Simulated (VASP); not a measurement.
Here is a VASP 6.6.1 calculation.

The input INCAR:

```
SYSTEM = Mg2BiN3
PREC = Accurate
ENCUT = 520
EDIFF = 1E-6
ISMEAR = 0
SIGMA = 0.1
LREAL = .FALSE.
LASPH = .TRUE.
NELM = 80
ALGO = Normal
ISIF = 2
LWAVE = .FALSE.
LCHARG = .FALSE.
GGA = PE
NBANDS = 26
```

File KPOINTS:

```
regular mesh
0
G
  6 6 6
  0 0 0
```

POSCAR

```
Mg2BiN3
1.0
    5.3821172925      0.0000000000      0.0000000000
   -2.6910586463      4.6610503014      0.0000000000
    0.0000000000      0.0000000000      3.0847599429
Mg Bi N
2 1 3
Direct
    0.3333333333      0.6666666667      0.0000000000
    0.6666666667      0.3333333333      0.0000000000
    0.0000000000      0.0000000000      0.0000000000
    0.5000000000      0.0000000000      0.5000000000
    0.5000000000      0.5000000000      0.5000000000
    0.0000000000      0.5000000000      0.5000000000
```

Potentials or basis: VASP PAW PBE potentials, release 64 (Mg, Bi_d, N).

Run with:

```sh
$ cat potpaw_PBE.64/Mg/POTCAR potpaw_PBE.64/Bi_d/POTCAR potpaw_PBE.64/N/POTCAR > POTCAR
$ mpirun -np 1 vasp_std > vasp.out
```

**Question.** Predict the band gap on the k mesh.

**Answer.** Zero (bands 17 and 18 overlap by 0.92 eV).

**Question.** Predict the pressure.

**Answer.** -0.2 GPa.

Stress tensor (GPa, compression positive):
```
-0.16  0.00  0.00
 0.00 -0.16  0.00
 0.00  0.00 -0.31
```

Caveat: spin-orbit coupling is left out, which moves the levels of the heavy elements.

Time and hardware: the PBE single point behind this (6 atoms in its input) needed 24 s on one MPI rank of Intel Xeon 8481C. The host was shared with other jobs, which can slow a run.
